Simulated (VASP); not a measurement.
Be3Te2O: relaxation of cell and atoms with PBE

Be3Te2O:

```xyz
6
Lattice="5.6050 0.0000 0.0000 -2.8025 4.8541 0.0000 0.0000 0.0000 3.3956" Properties=species:S:1:pos:R:3 pbc="T T T"
Be    2.8025    0.0000    1.6978
Be    1.4013    2.4270    1.6978
Be   -1.4013    2.4270    1.6978
Te    0.0000    3.2361    0.0000
Te    2.8025    1.6180    0.0000
O     0.0000    0.0000    0.0000
```

The cell was generated, and may not be a known phase.

```
Program                : VASP 6.6.1
Task                   : relaxation of cell and atoms
Functional             : PBE
Potentials or basis    : VASP PAW PBE potentials, release 64 (Be, Te, O)
Cutoff                 : 600 eV
k mesh                 : 3 × 3 × 4
Occupations            : gaussian, width 0.15 eV
Spin                   : no spin polarisation
Dipole correction      : no
Further INCAR settings : ALGO = Normal; EDIFF = 1e-07; IBRION = 2; EDIFFG = -0.08; NSW = 36; ISIF = 3
```

The relaxed volume is 20.08 Å³/atom, the relaxed cell is a = 6.266 Å, b = 6.266 Å, c = 3.543 Å, α = 90.00°, β = 90.00°, γ = 120.00° and the space group after relaxing (to 0.1 Å) is P6/mmm (No. 191). The energy gained by relaxing is 195.5 meV/atom and the ionic steps are 7. The pressure after relaxing is -0.2 GPa and the band gap on the k mesh is zero (bands 12 and 13 overlap by 0.35 eV).

Step by step:
| step | energy change (eV) | largest force (eV/Å) | pressure (GPa) | volume (Å³) |
| --- | --- | --- | --- | --- |
| 1 | 0.0000 | 0.0000 | 18.37 | 92.39 |
| 2 | -0.9454 | 0.0000 | -2.01 | 118.03 |
| 3 | -0.9935 | 0.0000 | 0.65 | 112.25 |
| 4 | -1.1127 | 0.0000 | 0.64 | 114.74 |
| 5 | -1.1667 | 0.0000 | 0.90 | 118.09 |
| 6 | -1.1677 | 0.0000 | 0.89 | 117.76 |
| 7 | -1.1728 | 0.0000 | -0.24 | 120.48 |

Final structure:
```
Be Te O
1.0
     6.26600    0.00000    0.00000
    -3.13300    5.42651    0.00000
     0.00000    0.00000    3.54325
Be Te O
3 2 1
Direct
  0.50000 0.00000 0.50000
  0.50000 0.50000 0.50000
  0.00000 0.50000 0.50000
  0.33333 0.66667 0.00000
  0.66667 0.33333 0.00000
  0.00000 0.00000 0.00000
```

Levels at points of the mesh, in eV from the Fermi level:
```
           k point  band 8  band 9  band 10  band 11  band 12  band 13  band 14  band 15  band 16
(0.00, 0.00, 0.00)   -2.64   -0.16    -0.16    -0.15     0.10     1.29     3.00     3.06     3.06
(0.00, 0.00, 0.50)   -1.56   -1.56    -0.96    -0.96    -0.78     0.35     0.35     0.41     0.41
```

Wall time 2.5 min on 1 thread of Intel Xeon 8481C (shared host), peak memory 0.26 GiB.

Caveat: the k points lie up to 0.44 Å⁻¹ apart in the final cell; the volume moved by over 15 % at a fixed basis, so the end points are rough; semilocal functionals underestimate gaps, and a narrow one can read as zero; spin-orbit coupling is left out, which moves the levels of the heavy elements.
